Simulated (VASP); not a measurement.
Runs of VASP 6.6.1 on Cd. The structure is that of space group Fd-3m (No. 227), or close to it. The cells are those of the table. This isn't the form of Cd at room conditions, which is hcp.

```csv
task,cell,k mesh,cutoff (eV),gap on the mesh (eV),pressure (GPa)
single point,"a = 4.339 Å, angles 60.0°, 2 atoms",10 × 10 × 10,520,none,(a)
single point,"a = 4.461 Å, angles 60.0°, 2 atoms",10 × 10 × 10,520,none,0.5
single point,"a = 4.520 Å, angles 60.0°, 2 atoms",10 × 10 × 10,520,none,-0.6
single point,"a = 4.577 Å, angles 60.0°, 2 atoms",10 × 10 × 10,520,none,-1.4
relaxation of cell and atoms,"relaxed from a = 4.352 Å, angles 60.0°, 2 atoms",9 × 9 × 9,600,none,0.0
single point,"a = 4.461 Å, angles 60.0°, 2 atoms",14 × 14 × 14,520,none,0.5
single point,"a = 4.633 Å, angles 60.0°, 2 atoms",10 × 10 × 10,520,none,(b)
single point,"a = 4.401 Å, angles 60.0°, 2 atoms",10 × 10 × 10,520,none,1.9
```

Alike in all rows: level LDA; potentials or basis VASP PAW LDA potentials, release 64 (Cd); no spin polarisation; smearing fermi-dirac 0.1 eV.

**Question.** Fill in the values left out.

**Answer.** (a) 3.7; (b) -2.1.

Caveats: the cell stands under pressure (at least some runs).

A k mesh can miss the band edges, and the runs leave out spin-orbit coupling on Cd.

A gap of «none» marks levels without a gap at the run's occupations.

Wall time of the runs with 2 atoms in the input: LDA single point (7 runs), 13 to 66 s each; LDA cell relaxation, 43 s. They ran on one MPI rank of Intel Xeon 8481C. Launch command: `mpirun -np 1 vasp_std > vasp.out`. This isn't a like-for-like benchmark. The hosts were shared with other jobs.
